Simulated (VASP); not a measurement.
AlH3, 8 atoms in the cell. The structure is tetragonal, space group P4/mbm (No. 127). The conventional cell has a = 4.742 Å, b = 4.742 Å, c = 3.436 Å, α = 90.00°, β = 90.00°, γ = 90.00°. Al (site symmetry 4/m) has 6 H at 1.72 Å within 2.3 Å. Within 2.3 Å of H (site symmetry m2m) lie 2 Al at 1.72 Å. Within 2.3 Å of H (site symmetry 4/m) lie 2 Al at 1.72 Å. 

| Item | Value |
| --- | --- |
| Program | VASP 6.6.1 |
| Task | relaxation of cell and atoms |
| Functional | PBE |
| Potentials or basis | VASP PAW PBE potentials, release 64 (Al, H) |
| Cutoff | 500 eV |
| k mesh | 4 × 4 × 6 |
| Occupations | gaussian, width 0.1 eV |
| Spin | no spin polarisation |
| Dipole correction | no |
| Further INCAR settings | ALGO = Normal; EDIFF = 1e-07; IBRION = 2; EDIFFG = -0.04; NSW = 90; ISIF = 3 |

Potentials or basis: VASP PAW PBE potentials, release 64 (Al, H).

Command:

```bash
$ cat potpaw_PBE.64/Al/POTCAR potpaw_PBE.64/H/POTCAR > POTCAR
$ mpirun -np 1 vasp_std > vasp.out
```

Hardware: 1 thread of Intel Xeon 8481C, with other jobs on the host.

Task: How long does it take, and how much memory?

Result: Wall time 27 s on 1 thread of Intel Xeon 8481C (shared host), peak memory 0.18 GiB. Counts: scf iterations 14, k points 24, ion steps 1.
